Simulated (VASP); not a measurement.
Set up this calculation in VASP 6.6.1, as the native input.

```
Task                   : single point
Functional             : PBE
Potentials or basis    : VASP PAW PBE potentials, release 64 (In_d, O)
Cutoff                 : 600 eV
k mesh                 : 4 × 4 × 4
Occupations            : gaussian, width 0.2 eV
Spin                   : no spin polarisation
Dipole correction      : no
Further INCAR settings : ALGO = Normal; EDIFF = 1e-06; NBANDS = 30
```

The structure of In3O lies in POSCAR:

```
In3O
1.0
    4.9164867999      0.0000000000      0.0000000000
    0.0000000000      4.9164867999      0.0000000000
    0.0000000000      0.0000000000      4.9164867999
In O
3 1
Direct
    0.0000000000      0.5000000000      0.5000000000
    0.5000000000      0.0000000000      0.5000000000
    0.5000000000      0.5000000000      0.0000000000
    0.5000000000      0.5000000000      0.5000000000
```

The cell was generated, and may not be a known phase.

One way to write it, as run:

INCAR

```
ALGO = Normal
EDIFF = 1E-6
ENCUT = 600
GGA = PE
GGA_COMPAT = F
ISIF = 2
ISMEAR = 0
LASPH = T
LCHARG = F
LREAL = F
LWAVE = F
NBANDS = 30
NELM = 120
PREC = Accurate
SIGMA = 0.2
```

KPOINTS

```
k-points
0
Gamma
  4 4 4
```

Potentials or basis: VASP PAW PBE potentials, release 64 (In_d, O).

Command:

```sh
$ cat potpaw_PBE.64/In_d/POTCAR potpaw_PBE.64/O/POTCAR > POTCAR
$ mpirun -np 1 vasp_std > vasp.out
```

It gave:

```
Pressure               : 0.0 GPa
Band gap on the k mesh : zero (an odd number of electrons rules out a gap without spin polarisation)
```

Caveat: spin-orbit coupling is left out, which moves the levels of the heavy elements.

It took 45 s on 1 thread of Intel(R) Xeon(R) Processor (Emerald Rapids), with other jobs on the host, peak memory 0.25 GiB.
